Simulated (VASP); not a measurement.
A run of VASP 6.6.1 is set up as follows.

File INCAR:

```
PREC = Accurate ; ENCUT = 400
EDIFF = 1E-6 ; ISMEAR = -1
SIGMA = 0.262 ; LREAL = Auto
LASPH = True ; NELM = 120
ALGO = Normal ; ISIF = 2
LWAVE = False ; LCHARG = True
GGA = PE ; LELF = True
LVHAR = True ; ISYM = -1
NBANDS = 128 ; GGA_COMPAT = False
```

The input KPOINTS:

```
explicit points
1
Reciprocal
  0.25000000   0.25000000   0.25000000 1
```

Contents of POSCAR:

```
Zr3Nb6Ni11
1.0
    6.8173460000     -0.1384310000     -0.2966090000
   -0.1384310000      6.6843640000     -0.0322140000
   -0.2966090000     -0.0322140000      6.7019700000
Ni Nb Zr
11 6 3
Direct
    0.7260818522      0.9666159807      0.2572430165
    0.4183523513      0.4140006501      0.5262962516
    0.5308326675      0.2859211498      0.8470026590
    0.8176257527      0.2503029118      0.4861247387
    0.6261553458      0.6478738265     -0.0039991348
    0.7630774989      0.9684759345      0.8143692284
    0.7389064741      0.6199145622      0.3476755697
    0.5433440715      0.7318593201      0.6451675937
    0.4954500366      0.0459107676      0.5303171917
    0.0721238161      0.4448801256      0.3929510191
    0.3543199741      0.6446647816      0.3135652240
    0.8696285991      0.5538154971      0.7557215687
    0.8408862887      0.3427482186      0.0768648222
    0.3781031866      0.9306124308      0.0382140709
    0.9788849889      0.7468863308      0.0939366028
    0.2898600994      0.5283528400      0.9444055215
    0.4780082008      0.3308470980      0.2466405315
    0.1426676090      0.7400323895      0.5811523925
    0.0872665359      0.0969765206      0.2293713701
    0.1165523442      0.1118886339      0.7557552264
```

Potentials or basis: VASP PAW PBE potentials, release 64 (Ni, Nb_sv, Zr_sv).

Run with:

```console
$ cat potpaw_PBE.64/Ni/POTCAR potpaw_PBE.64/Nb_sv/POTCAR potpaw_PBE.64/Zr_sv/POTCAR > POTCAR
$ mpirun -np 1 vasp_std > vasp.out
```

**Question.** Estimate the pressure.

**Answer.** 7.4 GPa.

**Question.** Estimate the largest force.

**Answer.** 6.427 eV/Å.

Forces in eV/Å, atoms in the order of the input:
```
Ni  -0.761  0.081 -0.116
Ni  -0.967 -0.776  6.306
Ni   0.174 -0.963 -0.403
Ni  -1.377 -0.634  0.579
Ni  -0.334  0.423  0.610
Ni   0.169  0.626  0.644
Ni   0.068 -0.286  1.128
Ni  -0.229 -0.559  0.284
Ni  -0.694  0.497 -0.072
Ni   0.398 -0.023 -0.723
Ni   0.264  3.913 -2.006
Nb  -1.073 -1.673 -1.440
Nb  -0.684 -0.103 -0.312
Nb   2.268  0.243 -0.559
Nb   1.229 -0.053 -0.262
Nb  -2.507 -0.814 -1.589
Nb   2.048 -3.529 -3.804
Zr   0.827  1.871 -0.339
Zr   1.167 -0.383  2.083
Zr   0.015  2.144 -0.011
```

Caveat: the atoms stand as in a frame of molecular dynamics; so wide a smearing shifts energies and pressures. Spin polarisation is off, so any magnetic state and its effect on volume and gap are missing.

Time and hardware: the PBE single point behind this (20 atoms in its input) needed 6.8 min on one MPI rank of Intel Xeon 8259CL. The host was shared with other jobs, which can slow a run.
